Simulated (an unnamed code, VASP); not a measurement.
## Al2BP3 in VASP and in the unnamed code

```xyz
6
Lattice="3.6689 0.0000 0.0000 -1.8345 3.1774 0.0000 0.0000 0.0000 9.1802" Properties=species:S:1:pos:R:3 pbc="T T T"
Al    0.0000    2.1183    6.2427
Al    1.8345    1.0591    2.9601
B     0.0000    0.0000    0.0595
P     0.0000    2.1183    8.6257
P     1.8345    1.0591    5.3219
P     0.0000    0.0000    2.0356
```

Alike in both runs: functional PBE; k mesh 12 × 12 × 4; occupations gaussian, width 0.02 eV; no spin polarisation.

The unnamed code relaxed the structure, and its values are those at the end. VASP's run is a single point on that final structure, the one shown.

|  | VASP | unnamed code |
| --- | --- | --- |
| version | VASP 6.6.1 | unnamed code |
| potentials or method | VASP PAW PBE potentials, release 64 (Al, B, P) | scalar-relativistic, plane waves, PAW |
| plane-wave cutoff (eV) | 520 | 420 |
| valence electrons in the cell | 24 | 24 |

```tsv
	VASP	unnamed code	unnamed code less VASP
gap on the k mesh at the Fermi level (eV)	1.07	1.07	+0.002
least direct gap on the mesh (eV)	1.19	1.19	+0.001
pressure (GPa)	-0.1	0.0	+0.12
```

How long it took:

- unnamed code: 51 s of wall time on 1 thread of an Arm Neoverse V2, started by `dft run input.yaml --threads 1 --pin off --max-ram 2560MiB --backend cpu --events-out ev --progress --plain --runs-dir out`.

Each run was timed once on a shared host, so it is rough. The unnamed code's time covers its whole relaxation, of 4 steps. The unnamed code was a development build. These times show the scale of the cost.
